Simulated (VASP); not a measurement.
# Hf36N (a cell with a defect): single point with PBE

System: Hf36N (a cell with a defect).

```xyz
37
Lattice="9.6169 0.0000 0.0000 -4.8085 8.3285 0.0000 0.0000 0.0000 10.1215" Properties=species:S:1:pos:R:3 pbc="T T T"
Hf   -0.0084    1.8421    1.2638
Hf    1.5989    0.9419    3.7840
Hf    0.0165    1.8561    6.3462
Hf    1.5991    0.9115    8.8655
Hf   -1.6150    4.6248    1.2777
Hf    0.0157    3.6835    3.7842
Hf   -1.6155    4.6273    6.3506
Hf   -0.0100    3.6991    8.8656
Hf   -3.2107    7.3879    1.2769
Hf   -1.6102    6.4694    3.7959
Hf   -3.2085    7.3855    6.3500
Hf   -1.6037    6.4732    8.8656
Hf    3.2082    1.8404    1.2634
Hf    4.8142    0.9137    3.7800
Hf    3.1823    1.8569    6.3455
Hf    4.8130    0.9147    8.8521
Hf    1.5978    4.6288    1.2633
Hf    3.1809    3.6839    3.7824
Hf    1.6004    4.5975    6.3454
Hf    3.2072    3.6987    8.8661
Hf   -0.0062    7.3965    1.2648
Hf    1.5987    6.4826    3.7793
Hf   -0.0002    7.3990    6.3333
Hf    1.5992    6.4812    8.8520
Hf    6.4067    1.8486    1.2653
Hf    8.0011    0.9141    3.7787
Hf    6.4090    1.8397    6.3329
Hf    8.0020    0.9151    8.8537
Hf    4.8134    4.6268    1.2760
Hf    6.4066    3.7007    3.7973
Hf    4.8136    4.6261    6.3498
Hf    6.4071    3.6926    8.8645
Hf    3.2045    7.3950    1.2646
Hf    4.8084    6.4691    3.7968
Hf    3.1980    7.4005    6.3324
Hf    4.8014    6.4735    8.8637
N     1.5991    2.7699    5.0645
```

```yaml
Program: VASP 6.6.1
Task: single point
Functional: PBE
Potentials_or_basis: VASP PAW PBE potentials, release 64 (Hf_pv, N)
Cutoff: 520 eV
k_mesh: 3 × 3 × 3
Occupations: methfessel-paxton, width 0.1 eV
Spin: no spin polarisation
Dipole_correction: no
Further_INCAR_settings: LREAL = Auto; ALGO = Normal; EDIFF = 1e-07; NBANDS = 206
```

| Quantity | Value |
| --- | --- |
| Pressure | 0.0 GPa |
| Largest force | 0.098 eV/Å |
| Band gap on the k mesh | zero (an odd number of electrons rules out a gap without spin polarisation) |

Forces in eV/Å, atoms in the order of the input:
```
Hf  -0.052 -0.030  0.078
Hf   0.001  0.016  0.026
Hf   0.014  0.007 -0.029
Hf   0.001 -0.051 -0.078
Hf   0.005 -0.001  0.015
Hf   0.014 -0.006  0.025
Hf   0.012 -0.011  0.037
Hf  -0.048  0.028 -0.079
Hf   0.004  0.006  0.019
Hf   0.046  0.029 -0.047
Hf  -0.001  0.018  0.038
Hf   0.004  0.003 -0.034
Hf   0.047 -0.025  0.080
Hf  -0.015  0.009 -0.040
Hf  -0.013  0.005 -0.027
Hf  -0.005  0.005 -0.018
Hf   0.003  0.054  0.081
Hf  -0.009 -0.010  0.027
Hf  -0.006 -0.011 -0.025
Hf   0.050  0.027 -0.078
Hf  -0.007 -0.006  0.033
Hf  -0.001 -0.016 -0.037
Hf  -0.046 -0.027  0.046
Hf  -0.001 -0.006 -0.017
Hf   0.002  0.009  0.032
Hf   0.015  0.008 -0.038
Hf  -0.004  0.058  0.050
Hf   0.006  0.002 -0.022
Hf  -0.009 -0.008  0.023
Hf   0.003 -0.058 -0.051
Hf  -0.014 -0.009  0.039
Hf   0.002 -0.010 -0.033
Hf   0.008 -0.001  0.034
Hf  -0.048  0.029 -0.050
Hf   0.048 -0.029  0.051
Hf  -0.005  0.004 -0.032
N   -0.001 -0.001  0.000
```

Levels at points of the mesh, in eV from the Fermi level:
| k point | band 181 | band 182 | band 183 | band 184 | band 185 | band 186 |
| --- | --- | --- | --- | --- | --- | --- |
| (0.00, 0.00, 0.00) | -0.13 | -0.10 | -0.10 | 0.14 | 0.31 | 0.42 |

It took 12 min on 1 × NVIDIA H100 80GB with 1 thread of AMD EPYC 7R13 Processor (Zen 3), on a shared host, peak memory 2.5 GiB.

Caveat: spin-orbit coupling is left out, which moves the levels of the heavy elements.
